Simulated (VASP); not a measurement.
# SiC (P6_3mc) in VASP: single point with PBE

Aim: the single point of SiC with PBE.

All numbers are computed with VASP 6.6.1; they aren't measurements. Logs are shortened: lines on timing, memory, paths and dates and some standing lists are left out, and cuts for length are marked.

## Step 1: The cell of the first run

The structure is hexagonal, space group P6_3mc (No. 186). Conventional cell: a = 3.095 Å, b = 3.095 Å, c = 15.187 Å, α = 90.00°, β = 90.00°, γ = 120.00°. Within 2.5 Å of Si (site symmetry 3m) lie 4 C at 1.89 to 1.90 Å. Within 2.5 Å of Si (site symmetry 3m) lie 4 C at 1.89 to 1.90 Å. Si (site symmetry 3m) has 4 C at 1.90 Å within 2.5 Å. Within 2.5 Å of C (site symmetry 3m) lie 4 Si at 1.89 to 1.90 Å. C (site symmetry 3m) has 4 Si at 1.89 to 1.90 Å within 2.5 Å. Within 2.5 Å of C (site symmetry 3m) lie 4 Si at 1.90 Å.

## Step 2: Single point, PBE

INCAR reads:

```
SYSTEM = SiC
  ALGO = Normal
  EDIFF = 1E-6
  ENCUT = 520
  GGA = PE
  ISIF = 2
  ISMEAR = 0
  LASPH = .True.
  LCHARG = .False.
  LREAL = .False.
  LWAVE = .False.
  NBANDS = 36
  NELM = 100
  PREC = Accurate
  SIGMA = 0.02
```

KPOINTS reads:

```
k-points
0
Gamma
  12 12 2
  0 0 0
```

POSCAR reads:

```
SiC
1.0
    3.0950015815      0.0000000029      0.0000000000
   -1.5475007933      2.6803499929      0.0000000000
    0.0000000000      0.0000000000     15.1865709557
Si C
6 6
Direct
    0.3333333333      0.6666666667      0.8329927007
    0.6666666667      0.3333333333      0.3329927007
    0.6666666667      0.3333333333      0.6665012400
    0.3333333333      0.6666666667      0.1665012400
    0.0000000000      0.0000000000      0.4997230252
    0.0000000000      0.0000000000      0.9997230252
    0.0000000000      0.0000000000      0.8743713553
    0.0000000000      0.0000000000      0.3743713553
    0.3333333333      0.6666666667      0.7079991941
    0.6666666667      0.3333333333      0.2079991941
    0.6666666667      0.3333333333      0.5415134848
    0.3333333333      0.6666666667      0.0415134848
```

Potentials or basis: VASP PAW PBE potentials, release 64 (Si, C).

On the command line:

```sh
> cat potpaw_PBE.64/Si/POTCAR potpaw_PBE.64/C/POTCAR > POTCAR
> mpirun -np 1 vasp_std > vasp.out
```

OUTCAR:

```text
SYSTEM = SiC
   EDIFF = 1E-6
   ENCUT = 520
   GGA = PE
   ISIF = 2
   ISMEAR = 0
   LASPH = .True.
   LREAL = .False.
   NELM = 100
   PREC = Accurate

 ion  position               nearest neighbor table
   1  0.333  0.667  0.833-   7 1.89   7 1.89   7 1.89   9 1.90   3 3.10   3 3.10   3 3.10   6 3.10
                             6 3.10   6 3.10
   2  0.667  0.333  0.333-   8 1.89   8 1.89   8 1.89  10 1.90   4 3.10   4 3.10   4 3.10   5 3.10
                             5 3.10   5 3.10
   3  0.667  0.333  0.667-   9 1.89   9 1.89   9 1.89  11 1.90   1 3.10   1 3.10   1 3.10   5 3.10
                             5 3.10   5 3.10
   4  0.333  0.667  0.167-  10 1.89  10 1.89  10 1.89  12 1.90   2 3.10   2 3.10   2 3.10   6 3.10
                             6 3.10   6 3.10
   5  0.000  0.000  0.500-  11 1.90  11 1.90  11 1.90   8 1.90   2 3.10   2 3.10   2 3.10   3 3.10
                             3 3.10   3 3.10
   6  0.000  0.000  1.000-  12 1.90  12 1.90  12 1.90   7 1.90   1 3.10   1 3.10   1 3.10   4 3.10
                             4 3.10   4 3.10
   7  0.000  0.000  0.874-   1 1.89   1 1.89   1 1.89   6 1.90
   8  0.000  0.000  0.374-   2 1.89   2 1.89   2 1.89   5 1.90
   9  0.333  0.667  0.708-   3 1.89   3 1.89   3 1.89   1 1.90
  10  0.667  0.333  0.208-   4 1.89   4 1.89   4 1.89   2 1.90
  11  0.667  0.333  0.542-   5 1.90   5 1.90   5 1.90   3 1.90
  12  0.333  0.667  0.042-   6 1.90   6 1.90   6 1.90   4 1.90

  LATTYP: Found a hexagonal cell.
 ALAT       =     3.0950015815
 C/A-ratio  =     4.9068055559

  Lattice vectors:

 A1 = (   3.0950015815,   0.0000000029,   0.0000000000)
 A2 = (  -1.5475007933,   2.6803499929,   0.0000000000)
 A3 = (   0.0000000000,   0.0000000000,  15.1865709557)

Analysis of symmetry for initial positions (statically):
=====================================================================
 Subroutine PRICEL returns:
 Original cell was already a primitive cell.

 Routine SETGRP: Setting up the symmetry group for a
 hexagonal supercell.

 Subroutine GETGRP returns: Found 12 space group operations
 (whereof  6 operations were pure point group operations)
 out of a pool of 24 trial point group operations.

The static configuration has the point symmetry C_3v.
 The point group associated with its full space group is C_6v.

Analysis of symmetry for dynamics (positions and initial velocities):
=====================================================================
 Subroutine PRICEL returns:
 Original cell was already a primitive cell.

 Routine SETGRP: Setting up the symmetry group for a
 hexagonal supercell.

 Subroutine GETGRP returns: Found 12 space group operations
 (whereof  6 operations were pure point group operations)
 out of a pool of 24 trial point group operations.

The dynamic configuration has the point symmetry C_3v.
 The point group associated with its full space group is C_6v.

 Subroutine INISYM returns: Found 12 space group operations
 (whereof  6 operations are pure point group operations),
 and found     1 'primitive' translations

----------------------------------------------------------------------------------------

                                     Primitive cell

  volume of cell :     125.9830

  direct lattice vectors                    reciprocal lattice vectors
     3.095001582  0.000000003  0.000000000     0.323101612  0.186542803  0.000000000
    -1.547500793  2.680349993  0.000000000    -0.000000000  0.373085605  0.000000000
     0.000000000  0.000000000 15.186570956     0.000000000  0.000000000  0.065847649

  length of vectors
     3.095001582  3.095001582 15.186570956     0.373085605  0.373085605  0.065847649

  position of ions in fractional coordinates (direct lattice)
     0.333333333  0.666666667  0.832992701
     0.666666667  0.333333333  0.332992701
     0.666666667  0.333333333  0.666501240
     0.333333333  0.666666667  0.166501240
     0.000000000  0.000000000  0.499723025
     0.000000000  0.000000000  0.999723025
     0.000000000  0.000000000  0.874371355
     0.000000000  0.000000000  0.374371355
     0.333333333  0.666666667  0.707999194
     0.666666667  0.333333333  0.207999194
     0.666666667  0.333333333  0.541513485
     0.333333333  0.666666667  0.041513485

  ion indices of the primitive-cell ions
   primitive index   ion index
                 1           1
                 2           2
                 3           3
                 4           4
                 5           5
                 6           6
                 7           7
                 8           8
                 9           9
                10          10
                11          11
                12          12

----------------------------------------------------------------------------------------

 KPOINTS: k-points

Automatic generation of k-mesh.
 Grid dimensions read from file:
 generate k-points for:   12   12    2

 Generating k-lattice:

  Cartesian coordinates                     Fractional coordinates (reciprocal lattice)
     0.026925134  0.015545234  0.000000000     0.083333333  0.000000000  0.000000000
    -0.000000000  0.031090467  0.000000000     0.000000000  0.083333333  0.000000000
     0.000000000  0.000000000  0.032923825     0.000000000  0.000000000  0.500000000

  Length of vectors
     0.031090467  0.031090467  0.032923825

  Shift w.r.t. Gamma in fractional coordinates (k-lattice)
     0.000000000  0.000000000  0.000000000

 Subroutine IBZKPT returns following result:
 ===========================================

 Found     38 irreducible k-points:

 Following reciprocal coordinates:
            Coordinates               Weight
  0.000000  0.000000  0.000000      1.000000
  0.083333 -0.000000  0.000000      6.000000
  0.166667 -0.000000  0.000000      6.000000
  0.250000  0.000000  0.000000      6.000000
  0.333333  0.000000  0.000000      6.000000
  0.416667 -0.000000  0.000000      6.000000
[... 16 lines left out ...]
  0.250000  0.000000  0.500000      6.000000
  0.333333  0.000000  0.500000      6.000000
 [... further k-points ...]
   k-points           NKPTS =     38   k-points in BZ     NKDIM =     38   number of bands    NBANDS=     36
   number of dos      NEDOS =    301   number of ions     NIONS =     12
   total plane-waves  NPLWV =  69120
   dimension x,y,z NGX =    24 NGY =   24 NGZ =  120
   dimension x,y,z NGXF=    48 NGYF=   48 NGZF=  240
   ions per type =               6   6
   NGX,Y,Z   is equivalent  to a cutoff of  12.89, 12.89, 13.14 a.u.
   NGXF,Y,Z  is equivalent  to a cutoff of  25.78, 25.78, 26.27 a.u.
 SYSTEM =  SiC
   PREC   = accura    normal or accurate (medium, high low for compatibility)
   ISTART =      0    job   : 0-new  1-cont  2-samecut
   ICHARG =      2    charge: 1-file 2-atom 10-const
   ISPIN  =      1    spin polarized calculation?
   LNONCOLLINEAR =      F non collinear calculations
   LSORBIT =      F    spin-orbit coupling
   LASPH  =      T    aspherical Exc in radial PAW
   ENCUT  =  520.0 eV  38.22 Ry    6.18 a.u.   5.75  5.75 28.24*2*pi/ulx,y,z
   NELM   =    100;   NELMIN=  2; NELMDL= -5     # of ELM steps
   EDIFF  = 0.1E-05   stopping-criterion for ELM
   LREAL  =      F    real-space projection
   EDIFFG = 0.1E-04   stopping-criterion for IOM
   NSW    =      0    number of steps for IOM
   IBRION =     -1    ionic relax: 0-MD 1-quasi-New 2-CG
   NFREE  =      0    steps in history (QN), initial steepest desc. (CG)
   ISIF   =      2    stress and relaxation
   ISYM   =      2    0-nonsym 1-usesym 2-fastsym
   POTIM  = 0.5000    time-step for ionic-motion
   TEBEG  =    0.0;   TEEND  =   0.0 temperature during run
   PSTRESS=    0.0 pullay stress
   NELECT =      48.0000    total number of electrons
   NUPDOWN=      -1.0000    fix difference up-down
   EMIN   =  10.00;   EMAX   =-10.00  energy-range for DOS
   EFERMI =   0.00;   METHOD = LEGACY
   ISMEAR =     0;   SIGMA  =   0.02  broadening in eV -4-tet -1-fermi 0-gaus
   EFERMI_NEDOS =   21; number of points for ismear=-14 and -15
   IALGO  =     38    algorithm
   IMIX   =      4    mixing-type and parameters
     AMIX     =   0.40;   BMIX     =  1.00
     AMIX_MAG =   1.60;   BMIX_MAG =  1.00
  volume/ion in A,a.u.               =      10.50        70.85
  Fermi-wavevector in a.u.,A,eV,Ry     =   1.186819  2.242763 19.164346  1.408540
  Thomas-Fermi vector in A             =   2.322984
   LORBIT       =      0    0 simple, 1 ext, 2 COOP (PROOUT), +10 PAW based schemes
   GGA     = PE    functional components
   LHFCALC =     F    Hartree Fock is set to
   AEXX    =    0.0000 exact exchange contribution
   IVDW    =     0    specifies the selected vdW correction
   LEPSILON=     F    determine dielectric tensor
   LRPA    =     F    only Hartree local field effects (RPA)
 non-spin polarized calculation
 Gauss-broadening in eV      SIGMA  =   0.02
  energy-cutoff  :      520.00
  volume of cell :      125.98
 maximum number of plane-waves:      3444
 NGX is ok and might be reduce to    24
   NGX = 11   NGY = 11   NGZ = 57

 number of electron      48.0000002 magnetization

 Free energy of the ion-electron system (eV)
  ---------------------------------------------------
  ext. energy  EPLUGINS =         0.00000000
  ---------------------------------------------------
  free energy    TOTEN  =       -90.37376100 eV

  energy without entropy =      -90.37376100  energy(sigma->0) =      -90.37376100

 E-fermi :   8.1445     XC(G=0): -11.2906

 val. band max:        7.9886844046   @ k =   0.0000   0.0000   0.0000
 cond. band min:      10.0179267005   @ k =   0.5000   0.0000   0.0000
 fundamental gap:      2.0292422958
 Fermi energy:         8.1445407328

 k-point     1 :       0.0000    0.0000    0.0000
  band No.  band energies     occupation
      1      -7.3523      2.00000
      2      -6.8369      2.00000
      3      -6.8019      2.00000
      4      -5.3269      2.00000
      5      -5.2985      2.00000
      6      -3.8404      2.00000
[... 925 lines left out ...]
     35      15.8187      0.00000
     36      15.8189      0.00000

 [... further k-points ...]

------------------------ aborting loop because EDIFF is reached ----------------------------------------

  FORCE on cell =-STRESS in cart. coord.  units (eV):
  Direction    XX          YY          ZZ          XY          YZ          ZX
  --------------------------------------------------------------------------------------
  -------------------------------------------------------------------------------------
  Total       -0.0401352     -0.0401352     -0.0364869      0.0000000      0.0000000      0.0000000
  in kB       -0.5104161     -0.5104161     -0.4640187      0.0000000      0.0000000      0.0000000
  external PRESSURE =      -0.4949503 kB  Pullay stress =       0.0000000 kB

 VOLUME and BASIS-vectors are now :
 -----------------------------------------------------------------------------
  energy-cutoff  :      520.00
  volume of cell :      125.98
      direct lattice vectors                 reciprocal lattice vectors
     3.095001582  0.000000003  0.000000000     0.323101612  0.186542803  0.000000000
    -1.547500793  2.680349993  0.000000000    -0.000000000  0.373085605  0.000000000
     0.000000000  0.000000000 15.186570956     0.000000000  0.000000000  0.065847649

 POSITION                                       TOTAL-FORCE (eV/Angst)
 -----------------------------------------------------------------------------------
     -0.00000      1.78690     12.65030        -0.000000     -0.000000     -0.000871
      1.54750      0.89345      5.05702        -0.000000      0.000000     -0.000871
      1.54750      0.89345     10.12187         0.000000     -0.000000     -0.000474
     -0.00000      1.78690      2.52858        -0.000000      0.000000     -0.000474
      0.00000      0.00000      7.58908        -0.000000      0.000000      0.001459
      0.00000      0.00000     15.18236         0.000000     -0.000000      0.001459
      0.00000      0.00000     13.27870         0.000000     -0.000000     -0.000245
      0.00000      0.00000      5.68542        -0.000000      0.000000     -0.000245
     -0.00000      1.78690     10.75208         0.000000     -0.000000     -0.000112
      1.54750      0.89345      3.15879        -0.000000      0.000000     -0.000112
      1.54750      0.89345      8.22373         0.000000      0.000000      0.000243
     -0.00000      1.78690      0.63045        -0.000000     -0.000000      0.000243
 -----------------------------------------------------------------------------------
    total drift:                                0.000000      0.000000     -0.000675

  FREE ENERGIE OF THE ION-ELECTRON SYSTEM (eV)
  ---------------------------------------------------
  free  energy   TOTEN  =       -90.3737609992 eV

  energy  without entropy=      -90.3737609992  energy(sigma->0) =      -90.37376100
```

Wall time 5 min (1 thread of Intel Xeon 8259CL, shared host); peak memory 0.31 GiB.

What came out:

| Item | Value |
| --- | --- |
| Free energy | -90.3738 eV |
| Pressure | 0.0 GPa |
| Band gap on the k mesh | 2.03 eV (least direct gap 3.12 eV) |

A k mesh can miss the band edges.
